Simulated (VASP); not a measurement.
The system is Ga3AsN2.

```
CELL_PARAMETERS angstrom
3.61347 0.00000 0.00000
-1.80674 3.12936 0.00000
0.00000 0.00000 8.85117
ATOMIC_POSITIONS crystal
Ga 0.00000 0.00000 0.00000
Ga 0.66667 0.33333 0.66667
Ga 0.33333 0.66667 0.33333
As 0.66667 0.33333 0.41667
N 0.00000 0.00000 0.75000
N 0.33333 0.66667 0.08333
```

| Quantity | Value |
| --- | --- |
| Program | VASP 6.6.1 |
| Task | relaxation of cell and atoms |
| Functional | PBE |
| Potentials or basis | VASP PAW PBE potentials, release 64 (Ga_d, As, N) |
| Cutoff | 600 eV |
| k mesh | 6 × 6 × 2 |
| Occupations | gaussian, width 0.1 eV |
| Spin | no spin polarisation |

At the start: pressure -2.1 GPa; volume 16.68 Å³/atom.

Q: How do energy, volume and symmetry change on relaxing?

A: Over 11 steps the energy falls by 315.7 meV/atom and the volume is 15.30 Å³/atom (-8.3 %); space group P3m1 (No. 156, to 0.1 Å) before and after.

Step by step:
```csv
step,energy change (eV),largest force (eV/Å),pressure (GPa),volume (Å³)
1,0.0000,4.6491,-2.12,100.09
2,-1.2519,1.9412,-2.67,96.92
3,-1.3596,2.6387,-1.23,95.38
4,-1.3697,2.2374,-1.82,95.74
5,-1.7866,0.9477,0.20,92.18
6,-1.8465,0.2911,1.91,90.28
7,-1.8777,0.5941,-0.97,92.50
8,-1.8829,0.4362,-0.21,91.87
9,-1.8935,0.0706,-0.10,91.90
10,-1.8936,0.0948,-0.08,91.90
11,-1.8941,0.0286,0.05,91.78
```

Final structure:
```cif
data_structure
_symmetry_space_group_name_H-M 'P 1'
_symmetry_Int_Tables_number 1
_cell_length_a 3.4612
_cell_length_b 3.4612
_cell_length_c 8.8463
_cell_angle_alpha 90.000
_cell_angle_beta 90.000
_cell_angle_gamma 120.000
_cell_volume 91.78
loop_
_atom_site_label
_atom_site_type_symbol
_atom_site_fract_x
_atom_site_fract_y
_atom_site_fract_z
_atom_site_occupancy
Ga1 Ga 0.00000 0.00000 0.99701 1
Ga2 Ga 0.66667 0.33333 0.70991 1
Ga3 Ga 0.33333 0.66667 0.28354 1
As1 As 0.66667 0.33333 0.42474 1
N1 N 0.00000 0.00000 0.77224 1
N2 N 0.33333 0.66667 0.06256 1
```

The PBE cell relaxation behind this (6 atoms in its input) needed 17 min (wall time) on one MPI rank of Intel Xeon 8259CL. Command: `mpirun -np 1 vasp_std > vasp.out`. The host was shared with other jobs.
